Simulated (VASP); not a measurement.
# GdO (P-6m2) in VASP: further runs, part 2 of 2

VASP 6.6.1. Earlier steps stand in the parts before.

## Step 3: Single point, PBE, collinear spin, ferromagnetic start

INCAR

```
PREC     = Accurate       # precision mode
ENCUT    = 520            # plane-wave cutoff, eV
EDIFF    = 1E-6           # SCF threshold, eV
ISMEAR   = -1             # smearing method
SIGMA    = 0.05           # smearing width, eV
LREAL    = False          # projectors in reciprocal space
LASPH    = True           # aspherical terms in the spheres
NELM     = 150            # most SCF steps
ALGO     = Normal         # electronic algorithm
ISIF     = 2              # what is computed and relaxed
LWAVE    = False          # write WAVECAR
LCHARG   = False          # write CHGCAR
ISPIN    = 2              # spin polarisation
MAGMOM   = 8.5 0          # initial moments
LORBIT   = 11             # projections on sites
LMAXMIX  = 6              # l up to which the mixer works
GGA      = PE             # functional
NBANDS   = 23             # bands
```

KPOINTS

```
regular mesh
0
Gamma
  10 10 9
```

POSCAR

```
GdO
1.0
    3.1132995800      0.0000000000      0.0000000000
   -1.5566497900      2.6961965200      0.0000000000
    0.0000000000      0.0000000000      3.0384261400
Gd O
1 1
Direct
    0.0000000000      0.0000000000      0.0000000000
    0.6666666667      0.3333333333      0.5000000000
```

Potentials or basis: VASP PAW PBE potentials, release 64 (Gd, O).

Launch:

```bash
$ cat potpaw_PBE.64/Gd/POTCAR potpaw_PBE.64/O/POTCAR > POTCAR
$ mpirun -np 1 vasp_std > vasp.out
```

OUTCAR:

```text
PREC = Accurate
   ENCUT = 520
   EDIFF = 1E-6
   ISMEAR = -1
   LREAL = False
   LASPH = True
   NELM = 150
   ISIF = 2
   ISPIN = 2
   LORBIT = 11
   GGA = PE

 ion  position               nearest neighbor table
   1  0.000  0.000  0.000-   2 2.35   2 2.35   2 2.35   2 2.35   2 2.35   2 2.35
   2  0.667  0.333  0.500-   1 2.35   1 2.35   1 2.35   1 2.35   1 2.35   1 2.35

  LATTYP: Found a hexagonal cell.
 ALAT       =     3.1132995800
 C/A-ratio  =     0.9759504545

  Lattice vectors:

 A1 = (   3.1132995800,   0.0000000000,   0.0000000000)
 A2 = (  -1.5566497900,   2.6961965200,   0.0000000000)
 A3 = (   0.0000000000,   0.0000000000,   3.0384261400)

Analysis of symmetry for initial positions (statically):
=====================================================================
 Subroutine PRICEL returns:
 Original cell was already a primitive cell.

 Routine SETGRP: Setting up the symmetry group for a
 hexagonal supercell.

 Subroutine GETGRP returns: Found 12 space group operations
 (whereof 12 operations were pure point group operations)
 out of a pool of 24 trial point group operations.

The static configuration has the point symmetry D_3h.

Analysis of symmetry for dynamics (positions and initial velocities):
=====================================================================
 Subroutine PRICEL returns:
 Original cell was already a primitive cell.

 Routine SETGRP: Setting up the symmetry group for a
 hexagonal supercell.

 Subroutine GETGRP returns: Found 12 space group operations
 (whereof 12 operations were pure point group operations)
 out of a pool of 24 trial point group operations.

The dynamic configuration has the point symmetry D_3h.

Analysis of structural, dynamic, and magnetic symmetry:
=====================================================================
 Subroutine PRICEL returns:
 Original cell was already a primitive cell.

 Routine SETGRP: Setting up the symmetry group for a
 hexagonal supercell.

[... 143 lines left out ...]

 Free energy of the ion-electron system (eV)
  ---------------------------------------------------
  ext. energy  EPLUGINS =         0.00000000
  ---------------------------------------------------
  free energy    TOTEN  =       -21.27293962 eV

  energy without entropy =      -21.25847921  energy(sigma->0) =      -21.26570942

 E-fermi :   7.0941     XC(G=0): -12.5982

 val. band max:        7.0869556862   @ k =   0.3000   0.0000   0.4444
 cond. band min:       7.0982949079   @ k =   0.3000   0.0000   0.2222
 fundamental gap:      0.0113392217
 Fermi energy:         7.0940883197

 spin component 1

 k-point     1 :       0.0000    0.0000    0.0000
  band No.  band energies     occupation
      1     -38.2404      1.00000
      2     -15.0522      1.00000
      3     -14.8053      1.00000
      4     -14.8053      1.00000
      5     -13.4515      1.00000
      6       1.4053      1.00000
[... 613 lines left out ...]
     22      20.0318      0.00000
     23      21.8397      0.00000

 [... further k-points ...]

 spin component 2

 k-point     1 :       0.0000    0.0000    0.0000
  band No.  band energies     occupation
      1     -35.1766      1.00000
      2     -13.3500      1.00000
      3     -12.8052      1.00000
      4     -12.4914      1.00000
      5     -12.4914      1.00000
      6       1.7221      1.00000
[... 613 lines left out ...]
     22      21.2718      0.00000
     23      22.9873      0.00000

 [... further k-points ...]
[... 5 lines left out ...]
  --------------------------------------------------------------------------------------
  -------------------------------------------------------------------------------------
  Total        5.1852485      5.1852485      4.8903675      0.0000000      0.0000000      0.0000000
  in kB      325.7309422    325.7309408    307.2068785      0.0000000      0.0000000      0.0000000
  external PRESSURE =     319.5562539 kB  Pullay stress =       0.0000000 kB

 VOLUME and BASIS-vectors are now :
 -----------------------------------------------------------------------------
  energy-cutoff  :      520.00
  volume of cell :       25.50
      direct lattice vectors                 reciprocal lattice vectors
     3.113299580  0.000000000  0.000000000     0.321202626  0.185446423  0.000000000
    -1.556649790  2.696196520  0.000000000     0.000000000  0.370892846  0.000000000
     0.000000000  0.000000000  3.038426140     0.000000000  0.000000000  0.329117758

 POSITION                                       TOTAL-FORCE (eV/Angst)
 -----------------------------------------------------------------------------------
      0.00000      0.00000      0.00000        -0.000000      0.000000      0.000000
      1.55665      0.89873      1.51921         0.000000     -0.000000      0.000000
 -----------------------------------------------------------------------------------
    total drift:                               -0.000001      0.000001      0.000000

  FREE ENERGIE OF THE ION-ELECTRON SYSTEM (eV)
  ---------------------------------------------------
  free  energy   TOTEN  =       -21.2729396233 eV

  energy  without entropy=      -21.2584792141  energy(sigma->0) =      -21.26570942

 total charge

# of ion       s       p       d       f       tot
--------------------------------------------------
    1        2.036   5.634   0.755   7.075  15.501
    2        1.563   3.494   0.000   0.000   5.057
--------------------------------------------------
tot          3.599   9.129   0.755   7.075  20.558

 magnetization (x)

# of ion       s       p       d       f       tot
--------------------------------------------------
    1        0.001  -0.066   0.174   6.721   6.830
    2       -0.002  -0.014   0.000   0.000  -0.016
--------------------------------------------------
tot         -0.001  -0.080   0.174   6.721   6.814
```

OSZICAR:

```text
N       E                     dE             d eps       ncg     rms          rms(c)
DAV:   1     0.141466686681E+03    0.14147E+03   -0.87817E+03  9078   0.567E+03
DAV:   2    -0.373832986575E+01   -0.14521E+03   -0.12631E+03  8870   0.491E+02
DAV:   3    -0.188919743654E+02   -0.15154E+02   -0.14795E+02  9084   0.113E+02
DAV:   4    -0.210102321232E+02   -0.21183E+01   -0.20988E+01 12223   0.262E+01
DAV:   5    -0.210737104401E+02   -0.63478E-01   -0.63436E-01  9297   0.606E+00    0.450E+01
DAV:   6    -0.229671578930E+02   -0.18934E+01   -0.18885E+01 10035   0.168E+02    0.865E+01
DAV:   7    -0.212926081934E+02    0.16745E+01   -0.31029E+00 11089   0.697E+01    0.417E+01
DAV:   8    -0.212682816297E+02    0.24327E-01   -0.69120E-01 11840   0.248E+01    0.226E+01
DAV:   9    -0.212501159342E+02    0.18166E-01   -0.23210E-01 11001   0.128E+01    0.581E+00
DAV:  10    -0.212718251791E+02   -0.21709E-01   -0.29390E-02 11189   0.464E+00    0.169E+00
DAV:  11    -0.212727900367E+02   -0.96486E-03   -0.48673E-03 12050   0.167E+00    0.106E+00
DAV:  12    -0.212729124176E+02   -0.12238E-03   -0.63938E-04 11418   0.906E-01    0.746E-01
DAV:  13    -0.212729239504E+02   -0.11533E-04   -0.31947E-04 10499   0.522E-01    0.218E-01
DAV:  14    -0.212729210839E+02    0.28665E-05   -0.21698E-04 10209   0.642E-01    0.147E-01
DAV:  15    -0.212729364905E+02   -0.15407E-04   -0.65899E-05 10398   0.332E-01    0.209E-01
DAV:  16    -0.212729394411E+02   -0.29506E-05   -0.38393E-05 10392   0.187E-01    0.139E-01
DAV:  17    -0.212729396233E+02   -0.18221E-06   -0.93908E-06  9588   0.846E-02
   1 F= -.21272940E+02 E0= -.21265709E+02  d E =-.144604E-01  mag=     7.1829
```

Run time: 94 s. Hardware: 1 thread of AMD EPYC 9R45 (Zen 5), shared host; peak memory 0.17 GiB.

What came out:

```
Free energy                                           : -21.2729 eV
Pressure                                              : 32.0 GPa
Net moment                                            : 7.19 μB per cell
Site moments                                          : Gd +6.83; O -0.02 μB
Valence electrons inside the program's atomic spheres : Gd 15.50; O 5.06
```

Caveat: spin-orbit coupling is left out, which moves the levels of the heavy elements; a cell with one magnetic atom can't hold antiferromagnetic order, which such compounds often take; without U or exact exchange the f levels are misplaced, which can close gaps and shift moments and volumes.

## Step 4: Single point, LDA, collinear spin, ferromagnetic start

INCAR

```
PREC = Accurate ; ENCUT = 520
EDIFF = 1E-6 ; ISMEAR = -1
SIGMA = 0.05 ; LREAL = F
LASPH = T ; NELM = 150
ALGO = Normal ; ISIF = 2
LWAVE = F ; LCHARG = T
ISPIN = 2 ; MAGMOM = 7 0
LORBIT = 11 ; LMAXMIX = 6
GGA = CA ; LELF = T
LVHAR = T ; NBANDS = 23
```

KPOINTS

```
Automatic mesh
0
Gamma
  10 10 9
```

POSCAR is that of step 3.

Potentials or basis: VASP PAW PBE potentials, release 64 (Gd, O).

Launch:

```bash
$ cat potpaw_PBE.64/Gd/POTCAR potpaw_PBE.64/O/POTCAR > POTCAR
$ mpirun -np 1 vasp_std > vasp.out
```

OUTCAR:

```text
PREC = Accurate
   ENCUT = 520
   EDIFF = 1E-6
   ISMEAR = -1
   LREAL = F
   LASPH = T
   NELM = 150
   ISIF = 2
   ISPIN = 2
   LORBIT = 11
   GGA = CA

 ion  position               nearest neighbor table
   1  0.000  0.000  0.000-   2 2.35   2 2.35   2 2.35   2 2.35   2 2.35   2 2.35
   2  0.667  0.333  0.500-   1 2.35   1 2.35   1 2.35   1 2.35   1 2.35   1 2.35

  LATTYP: Found a hexagonal cell.
 ALAT       =     3.1132995800
 C/A-ratio  =     0.9759504545

[... 1465 lines left out ...]
  external PRESSURE =     175.1195739 kB  Pullay stress =       0.0000000 kB

 VOLUME and BASIS-vectors are now :
 -----------------------------------------------------------------------------
  energy-cutoff  :      520.00
  volume of cell :       25.50
      direct lattice vectors                 reciprocal lattice vectors
     3.113299580  0.000000000  0.000000000     0.321202626  0.185446423  0.000000000
    -1.556649790  2.696196520  0.000000000     0.000000000  0.370892846  0.000000000
     0.000000000  0.000000000  3.038426140     0.000000000  0.000000000  0.329117758

 POSITION                                       TOTAL-FORCE (eV/Angst)
 -----------------------------------------------------------------------------------
      0.00000      0.00000      0.00000         0.000000      0.000000      0.000000
      1.55665      0.89873      1.51921        -0.000000      0.000000      0.000000
 -----------------------------------------------------------------------------------
    total drift:                                0.000000     -0.000000      0.000000

  FREE ENERGIE OF THE ION-ELECTRON SYSTEM (eV)
  ---------------------------------------------------
  free  energy   TOTEN  =       -22.7861277078 eV

  energy  without entropy=      -22.7713370134  energy(sigma->0) =      -22.77873236

 total charge

# of ion       s       p       d       f       tot
--------------------------------------------------
    1        2.029   5.602   0.733   7.124  15.488
    2        1.549   3.470   0.000   0.000   5.019
--------------------------------------------------
tot          3.578   9.072   0.733   7.124  20.507

 magnetization (x)

# of ion       s       p       d       f       tot
--------------------------------------------------
    1       -0.004  -0.049   0.087   6.645   6.680
    2       -0.003  -0.010   0.000   0.000  -0.013
--------------------------------------------------
tot         -0.006  -0.059   0.087   6.645   6.667
```

It took 87 s on 1 thread of AMD EPYC 9R45 (Zen 5), shared host; peak memory 0.16 GiB.

Results:

```yaml
Free_energy: -22.7861 eV
Pressure: 17.5 GPa
Net_moment: 6.89 μB per cell
Site_moments: Gd +6.68; O -0.01 μB
Valence_electrons_inside_the_program's_atomic_spheres: Gd 15.49; O 5.02
```

Caveat: the PAW data sets were made with another functional, which shifts forces and pressure a little; spin-orbit coupling is left out, which moves the levels of the heavy elements; a cell with one magnetic atom can't hold antiferromagnetic order, which such compounds often take; without U or exact exchange the f levels are misplaced, which can close gaps and shift moments and volumes. The state reached can hang on the start; a lower one may exist.

## Step 5: Single point, LDA, collinear spin, ferromagnetic start

INCAR

```
ALGO     = Normal         # electronic algorithm
EDIFF    = 1E-7           # SCF threshold, eV
ENCUT    = 520            # plane-wave cutoff, eV
GGA      = CA             # functional
ISIF     = 2              # what is computed and relaxed
ISMEAR   = -1             # smearing method
ISPIN    = 2              # spin polarisation
LASPH    = True           # aspherical terms in the spheres
LCHARG   = True           # write CHGCAR
LELF     = True           # ELF
LMAXMIX  = 6              # l up to which the mixer works
LORBIT   = 11             # projections on sites
LREAL    = False          # projectors in reciprocal space
LVHAR    = True         
LWAVE    = False          # write WAVECAR
MAGMOM   = 7 0            # initial moments
NBANDS   = 23             # bands
NELM     = 150            # most SCF steps
PREC     = Accurate       # precision mode
SIGMA    = 0.05           # smearing width, eV
```

KPOINTS

```
k-points
0
Gamma
  6 6 5
```

POSCAR is that of step 4.

Potentials or basis: VASP PAW PBE potentials, release 64 (Gd, O).

Launch:

```bash
$ cat potpaw_PBE.64/Gd/POTCAR potpaw_PBE.64/O/POTCAR > POTCAR
$ mpirun -np 1 vasp_std > vasp.out
```

OUTCAR:

```text
EDIFF = 1E-7
   ENCUT = 520
   GGA = CA
   ISIF = 2
   ISMEAR = -1
   ISPIN = 2
   LASPH = True
   LORBIT = 11
   LREAL = False
   NELM = 150
   PREC = Accurate

 ion  position               nearest neighbor table
   1  0.000  0.000  0.000-   2 2.35   2 2.35   2 2.35   2 2.35   2 2.35   2 2.35
   2  0.667  0.333  0.500-   1 2.35   1 2.35   1 2.35   1 2.35   1 2.35   1 2.35

  LATTYP: Found a hexagonal cell.
 ALAT       =     3.1132995800
 C/A-ratio  =     0.9759504545

  Lattice vectors:

 A1 = (   3.1132995800,   0.0000000000,   0.0000000000)
[... 1301 lines left out ...]
 VOLUME and BASIS-vectors are now :
 -----------------------------------------------------------------------------
  energy-cutoff  :      520.00
  volume of cell :       25.50
      direct lattice vectors                 reciprocal lattice vectors
     3.113299580  0.000000000  0.000000000     0.321202626  0.185446423  0.000000000
    -1.556649790  2.696196520  0.000000000     0.000000000  0.370892846  0.000000000
     0.000000000  0.000000000  3.038426140     0.000000000  0.000000000  0.329117758

 POSITION                                       TOTAL-FORCE (eV/Angst)
 -----------------------------------------------------------------------------------
      0.00000      0.00000      0.00000         0.000000      0.000000      0.000000
      1.55665      0.89873      1.51921        -0.000000     -0.000000      0.000000
 -----------------------------------------------------------------------------------
    total drift:                               -0.000000     -0.000000      0.000000

  FREE ENERGIE OF THE ION-ELECTRON SYSTEM (eV)
  ---------------------------------------------------
  free  energy   TOTEN  =       -22.7751396870 eV

  energy  without entropy=      -22.7588127188  energy(sigma->0) =      -22.76697620

 total charge

# of ion       s       p       d       f       tot
--------------------------------------------------
    1        2.029   5.602   0.724   7.137  15.492
    2        1.549   3.471   0.000   0.000   5.019
--------------------------------------------------
tot          3.578   9.073   0.724   7.137  20.512

 magnetization (x)

# of ion       s       p       d       f       tot
--------------------------------------------------
    1       -0.004  -0.052   0.056   6.626   6.626
    2       -0.003  -0.011   0.000   0.000  -0.014
--------------------------------------------------
tot         -0.007  -0.064   0.056   6.626   6.611
```

Wall time 41 s (1 thread of AMD EPYC 7R13 (Zen 3), shared host); peak memory 0.13 GiB.

Results:

```yaml
Free_energy: -22.7751 eV
Pressure: 17.6 GPa
Net_moment: 6.79 μB per cell
Site_moments: Gd +6.63; O -0.01 μB
Valence_electrons_inside_the_program's_atomic_spheres: Gd 15.49; O 5.02
```

Caveat: the k points lie up to 0.41 Å⁻¹ apart; the PAW data sets were made with another functional, which shifts forces and pressure a little; spin-orbit coupling is left out, which moves the levels of the heavy elements; a cell with one magnetic atom can't hold antiferromagnetic order, which such compounds often take; without U or exact exchange the f levels are misplaced, which can close gaps and shift moments and volumes. The state reached can hang on the start; a lower one may exist.

## Step 6: Single point, PBE, collinear spin, ferromagnetic start

INCAR

```
ALGO = Normal
EDIFF = 1E-6
ENCUT = 520
GGA = PE
ISIF = 2
ISMEAR = -1
ISPIN = 2
LASPH = T
LCHARG = F
LMAXMIX = 6
LORBIT = 11
LREAL = F
LWAVE = F
MAGMOM = 7 0
NBANDS = 23
NELM = 150
PREC = Accurate
SIGMA = 0.05
```

KPOINTS is that of step 5.

POSCAR is that of step 5.

Potentials or basis: VASP PAW PBE potentials, release 64 (Gd, O).

Launch:

```bash
$ cat potpaw_PBE.64/Gd/POTCAR potpaw_PBE.64/O/POTCAR > POTCAR
$ mpirun -np 1 vasp_std > vasp.out
```

Wall time 57 s (1 thread of AMD EPYC 7R13 (Zen 3), shared host); peak memory 0.14 GiB.

It converged, with:

| Property | Result |
| --- | --- |
| Free energy | -21.2636 eV |
| Pressure | 33.1 GPa |
| Net moment | 7.47 μB per cell |
| Site moments | Gd +6.98; O -0.01 μB |
| Valence electrons inside the program's atomic spheres | Gd 15.49; O 5.06 |

Stress tensor (GPa, compression positive):
```
33.25  0.00  0.00
 0.00 33.25  0.00
 0.00  0.00 32.66
```

Levels at points of the mesh, in eV from the Fermi level:
Spin up:
```csv
k point,band 12,band 13,band 14,band 15,band 16,band 17,band 18,band 19,band 20,band 21
"(0.00, 0.00, 0.00)",-4.33,-4.29,-4.29,-3.41,-2.79,0.82,3.56,3.56,6.78,6.78
"(0.50, 0.00, 0.00)",-4.41,-4.32,-4.19,-3.53,-2.24,3.56,5.47,5.53,7.57,7.74
```
Spin down:
```tsv
k point	band 6	band 7	band 8	band 9	band 10	band 11
(0.00, 0.00, 0.00)	-5.28	-5.28	-4.39	-1.35	-0.16	0.81
(0.50, 0.00, 0.00)	-6.97	-5.92	-4.64	-0.95	0.61	0.62
```

Caveat: the k points lie up to 0.41 Å⁻¹ apart; spin-orbit coupling is left out, which moves the levels of the heavy elements; a cell with one magnetic atom can't hold antiferromagnetic order, which such compounds often take; without U or exact exchange the f levels are misplaced, which can close gaps and shift moments and volumes.

## Step 7: Summary

| level | k mesh | gap on the mesh (eV) | pressure (GPa) | moment (μB) |
| --- | --- | --- | --- | --- |
| PBE | 10 × 10 × 9 | none | 32.0 | 7.19 |
| LDA | 10 × 10 × 9 | none | 17.5 | 6.89 |
| LDA | 6 × 6 × 5 | none | 17.6 | 6.79 |
| PBE | 6 × 6 × 5 | none | 33.1 | 7.47 |

Alike in all rows: task single point; potentials or basis VASP PAW PBE potentials, release 64 (Gd, O); spin collinear, ferromagnetic start; cell as given; cutoff (eV) 520; smearing fermi-dirac 0.05 eV.

Caveats: some runs use coarse meshes; spin-orbit coupling is left out, which moves the levels of the heavy elements; a cell with one magnetic atom can't hold antiferromagnetic order, which such compounds often take; without U or exact exchange the f levels are misplaced, which can close gaps and shift moments and volumes; the PAW data sets were made with another functional, which shifts forces and pressure a little (some runs).

Total energies depend on the potentials used, so only differences within one code and one set of settings carry meaning.
